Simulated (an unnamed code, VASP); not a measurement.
## SiNi: VASP beside the unnamed code

```
Ni Si
1.0
     5.09704    0.00000    0.00000
     0.00000    3.34410    0.00000
     0.00000    0.00000    5.53892
Ni Si
4 4
Direct
  0.00959 0.25000 0.18706
  0.49041 0.75000 0.68706
  0.99041 0.75000 0.81294
  0.50959 0.25000 0.31294
  0.17727 0.25000 0.58521
  0.32273 0.75000 0.08521
  0.82273 0.75000 0.41479
  0.67727 0.25000 0.91479
```

Alike in both runs: task single point; functional PBE; dispersion D3(BJ); k mesh 8 × 10 × 6; occupations gaussian, width 0.1 eV; no spin polarisation.

|  | VASP | unnamed code |
| --- | --- | --- |
| version | VASP 6.6.1 | unnamed code |
| potentials or method | VASP PAW PBE potentials, release 64 (Ni, Si) | scalar-relativistic, plane waves, PAW |
| plane-wave cutoff (eV) | 600 | 420 |
| valence electrons in the cell | 56 | 88 |

The unnamed code gave:

| Item | Value |
| --- | --- |
| gap on the k mesh at the Fermi level (eV) | none |
| pressure (GPa) | 0.0 |
| traceless stress, the component that is largest in VASP (GPa) | 0.00 |
| rms of the force components (eV/Å) | 0.000 |

Task: Estimate VASP's values.

Result: gap on the k mesh at the Fermi level (eV): none; pressure (GPa): 0.0; traceless stress, the component that is largest in VASP (GPa): -0.09; rms of the force components (eV/Å): 0.005.

Atom by atom the forces differ by 0.005 eV/Å (rms over components). A gap of «none» marks a metal or a gap that the smearing closes. VASP's potentials hold 56 valence electrons a cell and the unnamed code's 88, so a difference there can come from the potentials and not from the codes.

Run times:

|  | VASP | unnamed code |
| --- | --- | --- |
| wall time | not given | 11 s |
| run on | 1 core | 4 threads |
| processor | virtual AMD Turin | Intel Xeon 6975P-C (Granite Rapids) |
| launch command | `mpirun -np 1 vasp_std > vasp.out` | `dft run input.yaml --threads 4 --pin off --max-ram 12288MiB --backend cpu --events-out ev --progress --plain --runs-dir out` |

Each run was timed once on a shared host, so it is rough. A time includes anything else that the run computed. The unnamed code was a development build. These times show the scale of the cost.
